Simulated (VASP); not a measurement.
# Hf (P-1) in VASP: single point with PBE0

Aim: the single point of Hf with PBE0.

Program: VASP 6.6.1. These are calculated values, not measurements. Logs are shortened: lines on timing, memory, paths and dates and some standing lists are left out, and cuts for length are marked.

### Step 1. The cell of the first run

The typed cell holds 1 atom: a = 3.192 Å, b = 3.177 Å, c = 3.217 Å, α = 59.88°, β = 59.17°, γ = 61.08°.

### Step 2. Single point, PBE0

The input, POSCAR:

```
Hf
1.0
   -0.0035461832      2.2963291597      2.2168592286
    2.2708107451     -0.0057863332      2.2212798880
    2.2592485708      2.2902164618      0.0052012894
Hf
1
Direct
    0.0000000000      0.0000000000      0.0000000000
```

The input, INCAR.step1:

```
PREC = Accurate ; ENCUT = 400
EDIFF = 1E-5 ; ISMEAR = -1
SIGMA = 0.05 ; LREAL = False
LASPH = True ; NELM = 120
ALGO = Normal ; ISIF = 2
LWAVE = True ; GGA = PE
NBANDS = 11 ; GGA_COMPAT = False
```

The input, INCAR.step2:

```
PREC = Accurate ; ENCUT = 400
EDIFF = 1E-6 ; ISMEAR = -1
SIGMA = 0.05 ; LREAL = False
LASPH = True ; NELM = 120
ALGO = Normal ; ISIF = 2
LWAVE = False ; LCHARG = True
GGA = PE ; LHFCALC = True
AEXX = 0.25 ; PRECFOCK = Normal
LELF = True ; LVHAR = True
ISTART = 1 ; NBANDS = 11
GGA_COMPAT = False
```

The input, KPOINTS:

```
Automatic mesh
0
Gamma
  6 6 5
```

Potentials or basis: VASP PAW PBE potentials, release 64 (Hf_pv).

The run is started by

```console
$ cat potpaw_PBE.64/Hf_pv/POTCAR > POTCAR
$ cp INCAR.step1 INCAR
$ mpirun -np 1 vasp_std > vasp.out
$ cp INCAR.step2 INCAR
$ mpirun -np 1 vasp_std > vasp.out
```

OUTCAR:

```text
PREC = Accurate
   ENCUT = 400
   EDIFF = 1E-6
   ISMEAR = -1
   LREAL = False
   LASPH = True
   NELM = 120
   ISIF = 2
   GGA = PE
   LHFCALC = True
   AEXX = 0.25
   PRECFOCK = Normal
   ISTART = 1

 ion  position               nearest neighbor table
   1  0.000  0.000  0.000-

  LATTYP: Found a triclinic cell.
 ALAT       =     3.1765861019
 B/A-ratio  =     1.3955060384
 C/A-ratio  =     1.0127338607
 COS(alpha) =     0.0029391148
 COS(beta)  =     0.5018622883
 COS(gamma) =     0.7005577708

  Lattice vectors:

 A1 = (  -2.2708107451,   0.0057863332,  -2.2212798880)
 A2 = (  -0.0080159911,  -0.0003263647,  -4.4329378272)
 A3 = (  -2.2592485708,  -2.2902164618,  -0.0052012894)

Analysis of symmetry for initial positions (statically):
=====================================================================
 Subroutine PRICEL returns:
 Original cell was already a primitive cell.

 Routine SETGRP: Setting up the symmetry group for a
 triclinic supercell.

 Subroutine GETGRP returns: Found  2 space group operations
 (whereof  2 operations were pure point group operations)
 out of a pool of  2 trial point group operations.

The static configuration has the point symmetry S_2 .

Analysis of symmetry for dynamics (positions and initial velocities):
=====================================================================
 Subroutine PRICEL returns:
 Original cell was already a primitive cell.

 Routine SETGRP: Setting up the symmetry group for a
 triclinic supercell.

 Subroutine GETGRP returns: Found  2 space group operations
 (whereof  2 operations were pure point group operations)
 out of a pool of  2 trial point group operations.

The dynamic configuration has the point symmetry S_2 .

 Subroutine INISYM returns: Found  2 space group operations
 (whereof  2 operations are pure point group operations),
 and found     1 'primitive' translations

----------------------------------------------------------------------------------------

                                     Primitive cell

  volume of cell :      23.0730

  direct lattice vectors                    reciprocal lattice vectors
    -0.003546183  2.296329160  2.216859229    -0.220485056  0.216990506  0.225966758
     2.270810745 -0.005786333  2.221279888     0.219527301 -0.217070350  0.225203049
     2.259248571  2.290216462  0.005201289     0.221628187  0.218521847 -0.226000888

  length of vectors
     3.191802786  3.176586102  3.217036307     0.383092046  0.382136345  0.384639120

  position of ions in fractional coordinates (direct lattice)
     0.000000000  0.000000000  0.000000000

  ion indices of the primitive-cell ions
   primitive index   ion index
                 1           1

----------------------------------------------------------------------------------------

 KPOINTS: Automatic mesh

Automatic generation of k-mesh.
 Grid dimensions read from file:
 generate k-points for:    6    6    5

 Generating k-lattice:

  Cartesian coordinates                     Fractional coordinates (reciprocal lattice)
    -0.036747509  0.036165084  0.037661126     0.166666667  0.000000000 -0.000000000
     0.036587884 -0.036178392  0.037533842     0.000000000  0.166666667  0.000000000
     0.044325637  0.043704369 -0.045200178     0.000000000  0.000000000  0.200000000

  Length of vectors
     0.063848674  0.063689391  0.076927824

  Shift w.r.t. Gamma in fractional coordinates (k-lattice)
     0.000000000  0.000000000  0.000000000

 Subroutine IBZKPT returns following result:
 ===========================================

 Found     92 irreducible k-points:

 Following reciprocal coordinates:
            Coordinates               Weight
  0.000000  0.000000  0.000000      1.000000
  0.166667  0.000000  0.000000      2.000000
  0.333333  0.000000  0.000000      2.000000
  0.500000  0.000000  0.000000      1.000000
 -0.000000  0.166667 -0.000000      2.000000
  0.166667  0.166667  0.000000      2.000000
[... 16 lines left out ...]
  0.333333  0.000000  0.200000      2.000000
  0.500000  0.000000  0.200000      2.000000
 [... further k-points ...]
   k-points           NKPTS =     92   k-points in BZ     NKDIM =    180   number of bands    NBANDS=     11
   number of dos      NEDOS =    301   number of ions     NIONS =      1
   total plane-waves  NPLWV =  13824
   dimension x,y,z NGX =    24 NGY =   24 NGZ =   24
   dimension x,y,z NGXF=    48 NGYF=   48 NGZF=   48
   ions per type =               1
   NGX,Y,Z   is equivalent  to a cutoff of  12.50, 12.56, 12.40 a.u.
   NGXF,Y,Z  is equivalent  to a cutoff of  25.00, 25.12, 24.80 a.u.
 SYSTEM =  unknown system
   PREC   = accura    normal or accurate (medium, high low for compatibility)
   ISTART =      1    job   : 0-new  1-cont  2-samecut
   ICHARG =      0    charge: 1-file 2-atom 10-const
   ISPIN  =      1    spin polarized calculation?
   LNONCOLLINEAR =      F non collinear calculations
   LSORBIT =      F    spin-orbit coupling
   LASPH  =      T    aspherical Exc in radial PAW
   ENCUT  =  400.0 eV  29.40 Ry    5.42 a.u.   5.21  5.18  5.25*2*pi/ulx,y,z
   NELM   =    120;   NELMIN=  2; NELMDL=  0     # of ELM steps
   EDIFF  = 0.1E-05   stopping-criterion for ELM
   LREAL  =      F    real-space projection
   EDIFFG = 0.1E-04   stopping-criterion for IOM
   NSW    =      0    number of steps for IOM
   IBRION =     -1    ionic relax: 0-MD 1-quasi-New 2-CG
   NFREE  =      0    steps in history (QN), initial steepest desc. (CG)
   ISIF   =      2    stress and relaxation
   ISYM   =      3    0-nonsym 1-usesym 2-fastsym
   POTIM  = 0.5000    time-step for ionic-motion
   TEBEG  =    0.0;   TEEND  =   0.0 temperature during run
   PSTRESS=    0.0 pullay stress
   NELECT =      10.0000    total number of electrons
   NUPDOWN=      -1.0000    fix difference up-down
   EMIN   =  10.00;   EMAX   =-10.00  energy-range for DOS
   EFERMI =   0.00;   METHOD = LEGACY
   ISMEAR =    -1;   SIGMA  =   0.05  broadening in eV -4-tet -1-fermi 0-gaus
   EFERMI_NEDOS =   21; number of points for ismear=-14 and -15
   IALGO  =     38    algorithm
   IMIX   =      1    mixing-type and parameters
     AMIX     =   0.40;   BMIX     =  1.00
     AMIX_MAG =   1.60;   BMIX_MAG =  1.00
  volume/ion in A,a.u.               =      23.07       155.70
  Fermi-wavevector in a.u.,A,eV,Ry     =   1.238912  2.341204 20.883619  1.534903
  Thomas-Fermi vector in A             =   2.373417
   LORBIT       =      0    0 simple, 1 ext, 2 COOP (PROOUT), +10 PAW based schemes
   GGA     = PE    functional components
   LHFCALC =     T    Hartree Fock is set to
   PRECFOCK=normal    Normal, Fast or Accurate (Low or Medium for compatibility)
   ENCUT4O =  -1.0   cutoff for four orbital integrals eV
   NKREDX  =     1    reduce k-point grid by
   NKREDY  =     1    reduce k-point grid by
   NKREDZ  =     1    reduce k-point grid by
   AEXX    =    0.2500 exact exchange contribution
   HFSCREEN=    0.0000 screening length (either q_TF or 0.3 A-1)
   HFSCREENC=   0.0000 screening length for correlation (either q_TF or 0.3 A-1)
   ENCUTFOCK=  -1.0 apply spherical cutoff to Coloumb kernel
   IVDW    =     0    specifies the selected vdW correction
   LEPSILON=     F    determine dielectric tensor
   LRPA    =     F    only Hartree local field effects (RPA)
 non-spin polarized calculation
  energy-cutoff  :      400.00
  volume of cell :       23.07
 maximum number of plane-waves:       434
 NGX is ok and might be reduce to    24

 number of electron      10.0000000 magnetization

 Free energy of the ion-electron system (eV)
  ---------------------------------------------------
  ext. energy  EPLUGINS =         0.00000000
  ---------------------------------------------------
  free energy    TOTEN  =       -12.18834714 eV

  energy without entropy =      -12.18738977  energy(sigma->0) =      -12.18786846

 E-fermi :   4.3968     XC(G=0):  -8.7799

 val. band max:        4.0846106510   @ k =  -0.3333  -0.1667   0.2000
 cond. band min:       4.3995704404   @ k =   0.3333   0.1667   0.2000
 fundamental gap:      0.3149597893
 Fermi energy:         4.3967653353

 k-point     1 :       0.0000    0.0000    0.0000
  band No.  band energies     occupation
      1     -28.4133      2.00000
      2     -28.3935      2.00000
      3     -28.3702      2.00000
      4      -4.1772      2.00000
      5       6.5668      0.00000
      6       6.7335      0.00000
      7       6.9677      0.00000
      8       9.5152      0.00000
      9      10.0113      0.00000
     10      16.7413      0.00000
     11      19.1713      0.00000

 k-point     2 :       0.1667    0.0000    0.0000
  band No.  band energies     occupation
      1     -28.6092      2.00000
      2     -28.4373      2.00000
      3     -28.3986      2.00000
      4      -3.1744      2.00000
      5       5.6762      0.00000
      6       7.0095      0.00000
      7       7.1925      0.00000
      8       9.2837      0.00000
      9       9.6144      0.00000
     10      18.0128      0.00000
     11      19.1699      0.00000

 k-point     3 :       0.3333    0.0000    0.0000
  band No.  band energies     occupation
      1     -29.0222      2.00000
      2     -28.4926      2.00000
      3     -28.4441      2.00000
      4      -0.9854      2.00000
      5       3.9417      1.99978
      6       6.7603      0.00000
      7       7.0643      0.00000
      8      10.4126      0.00000
      9      10.4894      0.00000
     10      15.7583      0.00000
     11      19.0107      0.00000

 k-point     4 :       0.5000    0.0000    0.0000
  band No.  band energies     occupation
      1     -29.2220      2.00000
      2     -28.5205      2.00000
      3     -28.4655      2.00000
      4      -0.0431      2.00000
      5       4.7749      0.00104
      6       6.4276      0.00000
      7       6.7273      0.00000
      8      11.6057      0.00000
      9      11.9193      0.00000
     10      14.7521      0.00000
     11      16.3743      0.00000

 k-point     5 :      -0.0000    0.1667   -0.0000
  band No.  band energies     occupation
      1     -28.6126      2.00000
      2     -28.4297      2.00000
      3     -28.3998      2.00000
      4      -3.1807      2.00000
      5       5.6366      0.00000
      6       6.9732      0.00000
      7       7.2411      0.00000
      8       9.2973      0.00000
      9       9.6332      0.00000
     10      18.0196      0.00000
     11      19.1659      0.00000
[... 211 lines left out ...]
 k-point    21 :       0.0000   -0.0000    0.2000
  band No.  band energies     occupation
      1     -28.7118      2.00000
      2     -28.4365      2.00000
      3     -28.4042      2.00000
      4      -2.7514      2.00000
      5       5.3840      0.00000
      6       6.9742      0.00000
      7       7.3141      0.00000
      8       9.2929      0.00000
      9       9.5674      0.00000
     10      17.5739      0.00000
     11      19.1708      0.00000

 k-point    22 :       0.1667   -0.0000    0.2000
  band No.  band energies     occupation
      1     -28.6548      2.00000
      2     -28.4770      2.00000
      3     -28.4566      2.00000
      4      -2.6019      2.00000
      5       4.8857      0.00011
      6       7.4657      0.00000
      7       7.7274      0.00000
      8       7.9122      0.00000
      9      10.4450      0.00000
     10      19.1708      0.00000
     11      19.8113      0.00000

 k-point    23 :       0.3333    0.0000    0.2000
  band No.  band energies     occupation
      1     -28.8806      2.00000
      2     -28.5738      2.00000
      3     -28.5127      2.00000
      4      -0.9022      2.00000
      5       3.3547      2.00000
      6       6.0605      0.00000
      7       8.3071      0.00000
      8       9.3868      0.00000
      9      11.1359      0.00000
     10      18.2939      0.00000
     11      19.1706      0.00000

 k-point    24 :       0.5000    0.0000    0.2000
  band No.  band energies     occupation
      1     -29.0903      2.00000
      2     -28.6898      2.00000
      3     -28.5266      2.00000
      4       0.9631      2.00000
      5       3.0804      2.00000
      6       5.3423      0.00000
      7       7.8600      0.00000
      8      11.8046      0.00000
      9      12.1051      0.00000
     10      14.1468      0.00000
     11      18.9441      0.00000

 [... further k-points ...]

------------------------ aborting loop because EDIFF is reached ----------------------------------------

  FORCE on cell =-STRESS in cart. coord.  units (eV):
  Direction    XX          YY          ZZ          XY          YZ          ZX
  --------------------------------------------------------------------------------------
  -------------------------------------------------------------------------------------
  Total       -0.4966647     -0.6163300     -0.2776275     -0.0116927      0.0387573      0.0227358
  in kB      -34.4882093    -42.7977226    -19.2783518     -0.8119365      2.6912925      1.5787625
  external PRESSURE =     -32.1880946 kB  Pullay stress =       0.0000000 kB

 VOLUME and BASIS-vectors are now :
 -----------------------------------------------------------------------------
  energy-cutoff  :      400.00
  volume of cell :       23.07
      direct lattice vectors                 reciprocal lattice vectors
    -0.003546183  2.296329160  2.216859229    -0.220485056  0.216990506  0.225966758
     2.270810745 -0.005786333  2.221279888     0.219527301 -0.217070350  0.225203049
     2.259248571  2.290216462  0.005201289     0.221628187  0.218521847 -0.226000888

 POSITION                                       TOTAL-FORCE (eV/Angst)
 -----------------------------------------------------------------------------------
      0.00000      0.00000      0.00000         0.000000      0.000000      0.000000
 -----------------------------------------------------------------------------------
    total drift:                                0.000000     -0.000000      0.000000

  FREE ENERGIE OF THE ION-ELECTRON SYSTEM (eV)
  ---------------------------------------------------
  free  energy   TOTEN  =       -12.1883471403 eV

  energy  without entropy=      -12.1873897697  energy(sigma->0) =      -12.18786846
```

Wall time 54 min (1 thread of Oxide Virtual Turin-like, shared host); peak memory 0.12 GiB.

What came out:

* Free energy: -12.1883 eV
* Pressure: -3.2 GPa
* Band gap on the k mesh: zero (bands 5 and 6 overlap by 2.74 eV)

Levels at points of the mesh, in eV from the Fermi level:
```
           k point  band 1  band 2  band 3  band 4  band 5  band 6  band 7  band 8  band 9  band 10
(0.00, 0.00, 0.00)  -32.81  -32.79  -32.77   -8.57    2.17    2.34    2.57    5.12    5.61    12.34
(0.50, 0.00, 0.00)  -33.62  -32.92  -32.86   -4.44    0.38    2.03    2.33    7.21    7.52    10.36
(0.00, 0.50, 0.00)  -33.62  -32.91  -32.87   -4.45    0.33    1.99    2.38    7.22    7.50    10.32
(0.50, 0.50, 0.00)  -33.56  -33.10  -33.08   -3.86   -2.83    3.25    7.47    7.90    8.08    10.44
```

Caveat: the k points lie up to 0.48 Å⁻¹ apart, too coarse for converged energies and pressures of a metal; the PAW data sets were made with another functional, which shifts forces and pressure a little; spin-orbit coupling is left out, which moves the levels of the heavy elements.

The gap in the log of VASP goes by the Fermi energy; the results here count the filled bands.